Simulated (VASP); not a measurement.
# Ba2Ho3Te (P-3m1) in VASP: further runs

Runs on Ba2Ho3Te. Level: PBE. Tasks: single point, relaxation of cell and atoms.

All numbers are computed with VASP 6.6.1; they aren't measurements. Logs are shortened: lines on timing, memory, paths and dates and some standing lists are left out, and cuts for length are marked.

**1. The cell of the first run**

The structure is trigonal, space group P-3m1 (No. 164). The conventional cell has a = 5.593 Å, b = 5.593 Å, c = 8.457 Å, α = 90.00°, β = 90.00°, γ = 120.00°. Ba (site symmetry 3m) has 3 Te at 3.47 Å and 7 Ho at 3.66 to 4.37 Å and 3 Ba at 4.12 Å within 4.6 Å. Ho (site symmetry 3m) has 6 Ho at 3.31 to 3.53 Å and 4 Ba at 3.66 to 3.93 Å within 4.4 Å. Within 4.4 Å of Ho (site symmetry -3m) lie 6 Ho at 3.31 Å and 2 Te at 4.23 Å and 6 Ba at 4.37 Å. Te (site symmetry -3m) has 6 Ba at 3.47 Å and 8 Ho at 4.23 to 4.77 Å within 4.8 Å.

**2. Single point, PBE (38.19 Å³/atom)**

INCAR

```
PREC = Accurate ; ENCUT = 500
EDIFF = 1E-6 ; ISMEAR = 0
SIGMA = 0.1 ; LREAL = F
LASPH = T ; NELM = 200
ALGO = Normal ; ISIF = 2
LWAVE = F ; LCHARG = T
GGA = PE ; LELF = T
LVHAR = T ; NBANDS = 36
GGA_COMPAT = F ; LMAXMIX = 6
```

KPOINTS

```
Automatic mesh
0
Gamma
  6 6 4
```

POSCAR

```
Ba2Ho3Te
1.0
    5.5934995340      0.0000000000      0.0000000000
   -2.7967497670      4.8441126926      0.0000000000
    0.0000000000      0.0000000000      8.4571363223
Ba Ho Te
2 3 1
Direct
    0.6666666667      0.3333333333      0.8484898669
    0.3333333333      0.6666666667      0.1515101331
    0.6666666667      0.3333333333      0.4153276333
    0.3333333333      0.6666666667      0.5846723667
    0.0000000000      0.0000000000      0.5000000000
    0.0000000000      0.0000000000      0.0000000000
```

Potentials or basis: VASP PAW PBE potentials, release 64 (Ba_sv, Ho_3, Te), 4f in core.

On the command line:

```
$ cat potpaw_PBE.64/Ba_sv/POTCAR potpaw_PBE.64/Ho_3/POTCAR potpaw_PBE.64/Te/POTCAR > POTCAR
$ mpirun -np 1 vasp_std > vasp.out
```

OUTCAR:

```text
PREC = Accurate
   ENCUT = 500
   EDIFF = 1E-6
   ISMEAR = 0
   LREAL = F
   LASPH = T
   NELM = 200
   ISIF = 2
   GGA = PE

 ion  position               nearest neighbor table
   1  0.667  0.333  0.848-   6 3.47   6 3.47   6 3.47   3 3.66   4 3.93   4 3.93   4 3.93   2 4.12
                             2 4.12   2 4.12
   2  0.333  0.667  0.152-   6 3.47   6 3.47   6 3.47   4 3.66   3 3.93   3 3.93   3 3.93   1 4.12
                             1 4.12   1 4.12
   3  0.667  0.333  0.415-   5 3.31   5 3.31   5 3.31   4 3.53   4 3.53   4 3.53   1 3.66   2 3.93
                             2 3.93   2 3.93
   4  0.333  0.667  0.585-   5 3.31   5 3.31   5 3.31   3 3.53   3 3.53   3 3.53   2 3.66   1 3.93
                             1 3.93   1 3.93
   5  0.000  0.000  0.500-   3 3.31   4 3.31   3 3.31   4 3.31   3 3.31   4 3.31
   6  0.000  0.000  0.000-   1 3.47   2 3.47   1 3.47   2 3.47   1 3.47   2 3.47

  LATTYP: Found a hexagonal cell.
 ALAT       =     5.5934995340
 C/A-ratio  =     1.5119579918

  Lattice vectors:

 A1 = (   5.5934995340,   0.0000000000,   0.0000000000)
 A2 = (  -2.7967497670,   4.8441126926,   0.0000000000)
 A3 = (   0.0000000000,   0.0000000000,   8.4571363223)

Analysis of symmetry for initial positions (statically):
=====================================================================
 Subroutine PRICEL returns:
 Original cell was already a primitive cell.

 Routine SETGRP: Setting up the symmetry group for a
 hexagonal supercell.

 Subroutine GETGRP returns: Found 12 space group operations
 (whereof 12 operations were pure point group operations)
 out of a pool of 24 trial point group operations.

The static configuration has the point symmetry D_3d.

Analysis of symmetry for dynamics (positions and initial velocities):
=====================================================================
 Subroutine PRICEL returns:
 Original cell was already a primitive cell.

 Routine SETGRP: Setting up the symmetry group for a
 hexagonal supercell.

 Subroutine GETGRP returns: Found 12 space group operations
 (whereof 12 operations were pure point group operations)
 out of a pool of 24 trial point group operations.

The dynamic configuration has the point symmetry D_3d.

 Subroutine INISYM returns: Found 12 space group operations
 (whereof 12 operations are pure point group operations),
 and found     1 'primitive' translations

----------------------------------------------------------------------------------------

                                     Primitive cell

  volume of cell :     229.1507

  direct lattice vectors                    reciprocal lattice vectors
     5.593499534  0.000000000  0.000000000     0.178778955  0.103218078  0.000000000
    -2.796749767  4.844112693  0.000000000     0.000000000  0.206436155  0.000000000
     0.000000000  0.000000000  8.457136322     0.000000000  0.000000000  0.118243335

  length of vectors
     5.593499534  5.593499534  8.457136322     0.206436155  0.206436155  0.118243335

  position of ions in fractional coordinates (direct lattice)
     0.666666667  0.333333333  0.848489867
     0.333333333  0.666666667  0.151510133
     0.666666667  0.333333333  0.415327633
     0.333333333  0.666666667  0.584672367
     0.000000000  0.000000000  0.500000000
     0.000000000  0.000000000  0.000000000

  ion indices of the primitive-cell ions
   primitive index   ion index
                 1           1
                 2           2
                 3           3
                 4           4
                 5           5
                 6           6

----------------------------------------------------------------------------------------

 KPOINTS: Automatic mesh

Automatic generation of k-mesh.
 Grid dimensions read from file:
 generate k-points for:    6    6    4

 Generating k-lattice:

  Cartesian coordinates                     Fractional coordinates (reciprocal lattice)
     0.029796492  0.017203013  0.000000000     0.166666667  0.000000000  0.000000000
     0.000000000  0.034406026  0.000000000     0.000000000  0.166666667  0.000000000
     0.000000000  0.000000000  0.029560834     0.000000000  0.000000000  0.250000000

  Length of vectors
     0.034406026  0.034406026  0.029560834

  Shift w.r.t. Gamma in fractional coordinates (k-lattice)
     0.000000000  0.000000000  0.000000000

 Subroutine IBZKPT returns following result:
 ===========================================

 Found     24 irreducible k-points:

 Following reciprocal coordinates:
            Coordinates               Weight
  0.000000  0.000000  0.000000      1.000000
  0.166667  0.000000  0.000000      6.000000
  0.333333  0.000000  0.000000      6.000000
  0.500000  0.000000  0.000000      3.000000
  0.166667  0.166667  0.000000      6.000000
  0.333333  0.166667  0.000000     12.000000
[... 16 lines left out ...]
  0.333333  0.166667  0.500000     12.000000
  0.333333  0.333333  0.500000      2.000000
   k-points           NKPTS =     24   k-points in BZ     NKDIM =     24   number of bands    NBANDS=     36
   number of dos      NEDOS =    301   number of ions     NIONS =      6
   total plane-waves  NPLWV = 112896
   dimension x,y,z NGX =    42 NGY =   42 NGZ =   64
   dimension x,y,z NGXF=    84 NGYF=   84 NGZF=  128
   ions per type =               2   3   1
   NGX,Y,Z   is equivalent  to a cutoff of  12.48, 12.48, 12.58 a.u.
   NGXF,Y,Z  is equivalent  to a cutoff of  24.97, 24.97, 25.16 a.u.
 SYSTEM =  unknown system
   PREC   = accura    normal or accurate (medium, high low for compatibility)
   ISTART =      0    job   : 0-new  1-cont  2-samecut
   ICHARG =      2    charge: 1-file 2-atom 10-const
   ISPIN  =      1    spin polarized calculation?
   LNONCOLLINEAR =      F non collinear calculations
   LSORBIT =      F    spin-orbit coupling
   LASPH  =      T    aspherical Exc in radial PAW
   ENCUT  =  500.0 eV  36.75 Ry    6.06 a.u.  10.20 10.20 15.42*2*pi/ulx,y,z
   NELM   =    200;   NELMIN=  2; NELMDL= -5     # of ELM steps
   EDIFF  = 0.1E-05   stopping-criterion for ELM
   LREAL  =      F    real-space projection
   EDIFFG = 0.1E-04   stopping-criterion for IOM
   NSW    =      0    number of steps for IOM
   IBRION =     -1    ionic relax: 0-MD 1-quasi-New 2-CG
   NFREE  =      0    steps in history (QN), initial steepest desc. (CG)
   ISIF   =      2    stress and relaxation
   ISYM   =      2    0-nonsym 1-usesym 2-fastsym
   POTIM  = 0.5000    time-step for ionic-motion
   TEBEG  =    0.0;   TEEND  =   0.0 temperature during run
   PSTRESS=    0.0 pullay stress
   NELECT =      53.0000    total number of electrons
   NUPDOWN=      -1.0000    fix difference up-down
   EMIN   =  10.00;   EMAX   =-10.00  energy-range for DOS
   EFERMI =   0.00;   METHOD = LEGACY
   ISMEAR =     0;   SIGMA  =   0.10  broadening in eV -4-tet -1-fermi 0-gaus
   EFERMI_NEDOS =   21; number of points for ismear=-14 and -15
   IALGO  =     38    algorithm
   IMIX   =      4    mixing-type and parameters
     AMIX     =   0.40;   BMIX     =  1.00
     AMIX_MAG =   1.60;   BMIX_MAG =  1.00
  volume/ion in A,a.u.               =      38.19       257.73
  Fermi-wavevector in a.u.,A,eV,Ry     =   1.004908  1.899001 13.739714  1.009841
  Thomas-Fermi vector in A             =   2.137554
   LORBIT       =      0    0 simple, 1 ext, 2 COOP (PROOUT), +10 PAW based schemes
   GGA     = PE    functional components
   LHFCALC =     F    Hartree Fock is set to
   AEXX    =    0.0000 exact exchange contribution
   IVDW    =     0    specifies the selected vdW correction
   LEPSILON=     F    determine dielectric tensor
   LRPA    =     F    only Hartree local field effects (RPA)
 non-spin polarized calculation
 Gauss-broadening in eV      SIGMA  =   0.10
  energy-cutoff  :      500.00
  volume of cell :      229.15
 maximum number of plane-waves:      5856
 NGX is ok and might be reduce to    42

 number of electron      52.9999997 magnetization

 Free energy of the ion-electron system (eV)
  ---------------------------------------------------
  ext. energy  EPLUGINS =         0.00000000
  ---------------------------------------------------
  free energy    TOTEN  =       -21.71395319 eV

  energy without entropy =      -21.67933710  energy(sigma->0) =      -21.69664515

 E-fermi :   3.1724     XC(G=0):  -8.9317

 val. band max:        3.1458082601   @ k =   0.5000   0.0000   0.5000
 cond. band min:       3.1792534233   @ k =   0.0000   0.1667   0.2500
 fundamental gap:      0.0334451632
 Fermi energy:         3.1723620745

 k-point     1 :       0.0000    0.0000    0.0000
  band No.  band energies     occupation
      1     -24.9584      2.00000
      2     -24.8988      2.00000
      3     -21.1528      2.00000
      4     -21.1528      2.00000
      5     -21.1051      2.00000
      6     -21.1051      2.00000
[... 28 lines left out ...]
     35       5.1962      0.00000
     36       5.3581      0.00000

 k-point     2 :       0.1667    0.0000    0.0000
  band No.  band energies     occupation
      1     -24.9544      2.00000
      2     -24.9018      2.00000
      3     -21.2267      2.00000
      4     -21.2082      2.00000
      5     -21.0901      2.00000
      6     -21.0652      2.00000
[... 28 lines left out ...]
     35       5.3190      0.00000
     36       5.4770      0.00000

 k-point     3 :       0.3333    0.0000    0.0000
  band No.  band energies     occupation
      1     -24.9442      2.00000
      2     -24.9099      2.00000
      3     -21.2926      2.00000
      4     -21.2174      2.00000
      5     -21.1079      2.00000
      6     -21.0304      2.00000
[... 28 lines left out ...]
     35       5.3741      0.00000
     36       5.7259      0.00000
[... 742 lines left out ...]
 k-point    23 :       0.3333    0.1667    0.5000
  band No.  band energies     occupation
      1     -24.9369      2.00000
      2     -24.9163      2.00000
      3     -21.2877      2.00000
      4     -21.2129      2.00000
      5     -21.1226      2.00000
      6     -21.0229      2.00000
[... 28 lines left out ...]
     35       5.3634      0.00000
     36       5.6190      0.00000

 k-point    24 :       0.3333    0.3333    0.5000
  band No.  band energies     occupation
      1     -24.9263      2.00000
      2     -24.9263      2.00000
      3     -21.2391      2.00000
      4     -21.2391      2.00000
      5     -21.1331      2.00000
      6     -21.0231      2.00000
[... 28 lines left out ...]
     35       5.4001      0.00000
     36       5.4231      0.00000

------------------------ aborting loop because EDIFF is reached ----------------------------------------

  FORCE on cell =-STRESS in cart. coord.  units (eV):
  Direction    XX          YY          ZZ          XY          YZ          ZX
  --------------------------------------------------------------------------------------
  -------------------------------------------------------------------------------------
  Total        2.1127206      2.1127206      1.9758746      0.0000000      0.0000000      0.0000000
  in kB       14.7717339     14.7717339     13.8149328      0.0000000      0.0000000      0.0000000
  external PRESSURE =      14.4528002 kB  Pullay stress =       0.0000000 kB

 VOLUME and BASIS-vectors are now :
 -----------------------------------------------------------------------------
  energy-cutoff  :      500.00
  volume of cell :      229.15
      direct lattice vectors                 reciprocal lattice vectors
     5.593499534  0.000000000  0.000000000     0.178778955  0.103218078  0.000000000
    -2.796749767  4.844112693  0.000000000     0.000000000  0.206436155  0.000000000
     0.000000000  0.000000000  8.457136322     0.000000000  0.000000000  0.118243335

 POSITION                                       TOTAL-FORCE (eV/Angst)
 -----------------------------------------------------------------------------------
      2.79675      1.61470      7.17579         0.000000     -0.000000     -0.014866
     -0.00000      3.22941      1.28134         0.000000      0.000000      0.014866
      2.79675      1.61470      3.51248        -0.000000     -0.000000     -0.031329
     -0.00000      3.22941      4.94465         0.000000      0.000000      0.031329
      0.00000      0.00000      4.22857        -0.000000      0.000000      0.000000
      0.00000      0.00000      0.00000        -0.000000      0.000000      0.000000
 -----------------------------------------------------------------------------------
    total drift:                                0.000000     -0.000000     -0.000000

  FREE ENERGIE OF THE ION-ELECTRON SYSTEM (eV)
  ---------------------------------------------------
  free  energy   TOTEN  =       -21.7139531909 eV

  energy  without entropy=      -21.6793371037  energy(sigma->0) =      -21.69664515
```

It took 3.2 min on 1 thread of Intel Xeon Platinum 8488C (Sapphire Rapids), shared host; peak memory 0.42 GiB.

What came out:

```yaml
Free_energy: -21.7140 eV
Pressure: 1.4 GPa
Largest_force: 0.031 eV/Å
Band_gap_on_the_k_mesh: zero (an odd number of electrons rules out a gap without spin polarisation)
```

Forces on the atoms (eV/Å):
```
Ba   0.000  0.000 -0.015
Ba   0.000  0.000  0.015
Ho   0.000  0.000 -0.031
Ho   0.000  0.000  0.031
Ho   0.000  0.000  0.000
Te   0.000  0.000  0.000
```

Stress tensor (GPa, compression positive):
```
1.48 0.00 0.00
0.00 1.48 0.00
0.00 0.00 1.38
```

Levels at points of the mesh, in eV from the Fermi level:
```
           k point  band 22  band 23  band 24  band 25  band 26  band 27  band 28  band 29  band 30  band 31
(0.00, 0.00, 0.00)    -2.97    -0.75    -0.75    -0.16     0.08     0.08     0.14     0.80     0.80     1.11
(0.50, 0.00, 0.00)    -2.22    -1.70    -1.42    -0.45    -0.20     0.13     0.51     0.64     0.69     0.91
(0.00, 0.00, 0.50)    -2.63    -0.90    -0.54    -0.54    -0.08    -0.08     0.57     0.82     0.82     1.26
(0.50, 0.00, 0.50)    -1.99    -1.81    -1.06    -0.16    -0.04    -0.03     0.12     0.68     0.71     1.06
```

Caveat: spin-orbit coupling is left out, which moves the levels of the heavy elements; the 4f electrons are frozen in the core, so they carry no moment and show no levels.

**3. Relaxation of cell and atoms, PBE**

This run uses another cell than the first one, of 37.19 Å³/atom.

INCAR

```
  PREC = Accurate
  ENCUT = 500
  EDIFF = 1E-7
  ISMEAR = 0
  SIGMA = 0.1
  LREAL = F
  LASPH = T
  NELM = 200
  ALGO = Normal
  ISIF = 3
  LWAVE = F
  LCHARG = F
  GGA = PE
  IBRION = 2
  NSW = 90
  EDIFFG = -0.04
  GGA_COMPAT = F
  NELMIN = 4
  LMAXMIX = 6
```

KPOINTS

```
regular mesh
0
Gamma
  6 6 1
```

POSCAR

```
Ba2Ho3Te
1.0
    4.0233595447      0.0000000000      0.0000000000
   -2.0116797723      3.4843315742      0.0000000000
    0.0000000000      0.0000000000     15.9170585835
Ba Ho Te
2 3 1
Direct
    0.3333333333      0.6666666667      0.8163505609
    0.6666666667      0.3333333333      0.1836494391
    0.3333333333      0.6666666667      0.3803502822
    0.6666666667      0.3333333333      0.6196497178
    0.0000000000      0.0000000000      0.0000000000
    0.0000000000      0.0000000000      0.5000000000
```

Potentials or basis: VASP PAW PBE potentials, release 64 (Ba_sv, Ho_3, Te), 4f in core.

On the command line:

```
$ cat potpaw_PBE.64/Ba_sv/POTCAR potpaw_PBE.64/Ho_3/POTCAR potpaw_PBE.64/Te/POTCAR > POTCAR
$ mpirun -np 1 vasp_std > vasp.out
```

Wall time 8.9 min (1 thread of Intel Xeon Platinum 8488C (Sapphire Rapids), shared host); peak memory 0.36 GiB.

It converged, with:

```yaml
Free_energy: -21.5293 eV
Relaxed_volume: 38.52 Å³/atom
Relaxed_cell: a = 3.964 Å, b = 3.964 Å, c = 16.984 Å, α = 90.00°, β = 90.00°, γ = 120.00°
Space_group_after_relaxing_to_0.1_Å: P-3m1 (No. 164)
Energy_gained_by_relaxing: 22.0 meV/atom
Ionic_steps: 9
Pressure_after_relaxing: 0.0 GPa
Largest_force_after_relaxing: 0.037 eV/Å
Band_gap_on_the_k_mesh: zero (an odd number of electrons rules out a gap without spin polarisation)
```

Forces on the atoms (eV/Å):
```
Ba   0.000  0.000 -0.037
Ba   0.000  0.000  0.037
Ho   0.000  0.000  0.034
Ho   0.000  0.000 -0.034
Ho   0.000  0.000  0.000
Te   0.000  0.000  0.000
```

Stress tensor (GPa, compression positive):
```
-0.02  0.00  0.00
 0.00 -0.02  0.00
 0.00  0.00  0.09
```

The path:
```csv
step,energy change (eV),largest force (eV/Å),pressure (GPa),volume (Å³)
1,0.0000,0.0556,0.91,223.14
2,-0.0775,0.0762,0.03,229.99
3,-0.0937,0.1728,-0.87,238.11
4,-0.0972,0.1391,-0.61,235.67
5,-0.1225,0.1333,-0.18,232.31
6,-0.1242,0.1376,-0.03,231.26
7,-0.1264,0.1174,0.02,230.91
8,-0.1302,0.0559,0.17,229.86
9,-0.1318,0.0367,0.02,231.15
```

Final structure:
```xyz
6
Lattice="3.9642 0.0000 0.0000 -1.9821 3.4331 0.0000 0.0000 0.0000 16.9845" Properties=species:S:1:pos:R:3 pbc="T T T"
Ba    0.0000    2.2887   13.8129
Ba    1.9821    1.1444    3.1716
Ho    0.0000    2.2887    6.4708
Ho    1.9821    1.1444   10.5137
Ho   -1.9821    3.4331    0.0000
Te   -1.9821    3.4331    8.4922
```

Levels at points of the mesh, in eV from the Fermi level:
```
           k point  band 24  band 25  band 26  band 27  band 28  band 29  band 30  band 31
(0.00, 0.00, 0.00)    -1.94    -1.18     0.15     0.60     1.12     1.12     1.13     1.57
(0.50, 0.00, 0.00)    -0.94    -0.78    -0.50    -0.39     0.26     0.44     0.63     0.67
```

Caveat: the k points lie up to 0.37 Å⁻¹ apart in the final cell, too coarse for converged energies and pressures of a metal; spin-orbit coupling is left out, which moves the levels of the heavy elements; the 4f electrons are frozen in the core, so they carry no moment and show no levels.

[end of part 1 of 2]

The gap in the log of VASP goes by the Fermi energy; the results here count the filled bands.